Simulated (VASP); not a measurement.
Ir3Cl:

```
CELL_PARAMETERS angstrom
4.01334 0.00000 0.00000
0.00000 4.01334 0.00000
0.00000 0.00000 4.01334
ATOMIC_POSITIONS crystal
Ir 0.00000 0.50000 0.50000
Ir 0.50000 0.00000 0.50000
Ir 0.50000 0.50000 0.00000
Cl 0.00000 0.00000 0.00000
```

- Program: VASP 6.6.1
- Task: relaxation of cell and atoms
- Functional: PBE
- Potentials or basis: VASP PAW PBE potentials, release 64 (Ir, Cl)
- Cutoff: 500 eV
- k mesh: 4 × 4 × 4
- Occupations: gaussian, width 0.1 eV
- Spin: no spin polarisation

At the start: pressure -10.3 GPa; volume 16.16 Å³/atom.

Q: Where does the relaxation end?

A: Over 3 steps the energy falls by 30.9 meV/atom and the volume is 15.28 Å³/atom (-5.4 %); space group Pm-3m (No. 221, to 0.1 Å) before and after.

Step by step:
```tsv
step	energy change (eV)	largest force (eV/Å)	pressure (GPa)	volume (Å³)
1	0.0000	0.0000	-10.29	64.64
2	0.2875	0.0000	25.90	55.41
3	-0.1235	0.0000	-0.33	61.13
```

Final structure:
```cif
data_structure
_symmetry_space_group_name_H-M 'P 1'
_symmetry_Int_Tables_number 1
_cell_length_a 3.9392
_cell_length_b 3.9392
_cell_length_c 3.9392
_cell_angle_alpha 90.000
_cell_angle_beta 90.000
_cell_angle_gamma 90.000
_cell_volume 61.13
loop_
_atom_site_label
_atom_site_type_symbol
_atom_site_fract_x
_atom_site_fract_y
_atom_site_fract_z
_atom_site_occupancy
Ir1 Ir 0.00000 0.50000 0.50000 1
Ir2 Ir 0.50000 0.00000 0.50000 1
Ir3 Ir 0.50000 0.50000 0.00000 1
Cl1 Cl 0.00000 0.00000 0.00000 1
```

Caveat: the k points lie up to 0.40 Å⁻¹ apart in the final cell, too coarse for converged energies and pressures of a metal.

Cost: the PBE cell relaxation behind this (4 atoms in its input) took 43 s of wall time on one MPI rank of Intel Xeon (Emerald Rapids). Launch command: `mpirun -np 1 vasp_std > vasp.out`. The host was shared with other jobs, which can slow a run.
